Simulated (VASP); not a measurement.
A run of VASP 6.6.1 is set up as follows.

File INCAR:

```
  ALGO = Normal
  DIPOL = 0.5 0.5 0.382
  EDIFF = 1E-6
  ENCUT = 410
  GGA = PE
  GGA_COMPAT = F
  IDIPOL = 3
  ISIF = 2
  ISMEAR = 0
  IVDW = 12
  LASPH = T
  LCHARG = F
  LDIPOL = T
  LREAL = F
  LWAVE = F
  NBANDS = 27
  NELM = 120
  NELMDL = -8
  PREC = Accurate
  SIGMA = 0.1
```

Contents of KPOINTS:

```
k-points
0
Gamma
  9 9 1
```

POSCAR

```
GeSb
1.0
    4.0457706693      0.0000000000      0.0000000000
   -2.0228853346      3.5037401775      0.0000000000
    0.0000000000      0.0000000000     19.8341998421
Ge Sb
2 2
Direct
    0.3333333333      0.6666666667      0.2613798927
    0.6666666667      0.3333333333      0.2268808440
    0.3333333333      0.6666666667      0.5613637016
    0.6666666667      0.3333333333      0.4781771436
```

Potentials or basis: VASP PAW PBE potentials, release 64 (Ge_d, Sb).

The run is started by

```console
$ cat potpaw_PBE.64/Ge_d/POTCAR potpaw_PBE.64/Sb/POTCAR > POTCAR
$ mpirun -np 1 vasp_std > vasp.out
```

(1) What does it give for the dispersion energy per atom?

(2) Estimate the largest force.

(3) What does it give for the band gap on the k mesh?

Answers

(1) -0.234 eV.

(2) 0.275 eV/Å.

(3) 0.02 eV.

Caveat: the cell differs from its parent crystal (layers slid over each other); spin-orbit coupling is left out, which moves the levels of the heavy elements.

Run time: the PBE+D3(BJ) single point behind this (4 atoms in its input) took 1.8 min (wall time) on one MPI rank of Intel Xeon 8481C. The host was shared, so the time is rough.
